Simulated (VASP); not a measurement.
Runs of VASP 6.6.1 on ErCl. The structure is that of space group P-6m2 (No. 187), or close to it. The cells are those of the table. 

| task | cell | smearing | gap on the mesh (eV) | pressure (GPa) | relaxed volume (Å³/atom) |
| --- | --- | --- | --- | --- | --- |
| relaxation of shape and atoms at fixed volume | relaxed from a = 3.407, b = 3.407, c = 4.301 Å, angles 90.0, 90.0, 120.0°, 2 atoms | gaussian 0.1 eV | none | 1.6 | - |
| relaxation of cell and atoms | relaxed from a = 3.442, b = 3.442, c = 4.345 Å, angles 90.0, 90.0, 120.0°, 2 atoms | fermi-dirac 0.15 eV | none | 0.0 | 22.36 |
| relaxation of shape and atoms at fixed volume | relaxed from a = 3.379, b = 3.379, c = 4.238 Å, angles 90.0, 90.0, 120.0°, 2 atoms | gaussian 0.1 eV | none | 3.4 | - |
| relaxation of cell and atoms | relaxed from a = 3.442, b = 3.442, c = 4.345 Å, angles 90.0, 90.0, 120.0°, 2 atoms | gaussian 0.1 eV | none | 0.0 | (a) |

Alike in all rows: level PBE; potentials or basis VASP PAW PBE potentials, release 64 (Er_3, Cl), 4f in core; no spin polarisation; k mesh 18 × 18 × 14; cutoff (eV) 500.

Task: Fill in the values left out.

Result: (a) 22.34.

Caveats: spin-orbit coupling is left out, which moves the levels of the heavy elements; the 4f electrons are frozen in the core, so they carry no moment and show no levels; the run has no spin polarisation.

A k mesh can miss the band edges, and the runs leave out spin-orbit coupling on Er.

A gap of «none» marks levels without a gap at the run's occupations.

Time and hardware: 4 timed runs behind this (PBE cell relaxation; inputs of 2 atoms) took 3.5 to 5.4 min of wall time each, on one MPI rank of Intel Xeon Platinum 8375C (Ice Lake). Launch command: `mpirun -np 1 vasp_std > vasp.out`. The hosts were shared, so the times are rough.
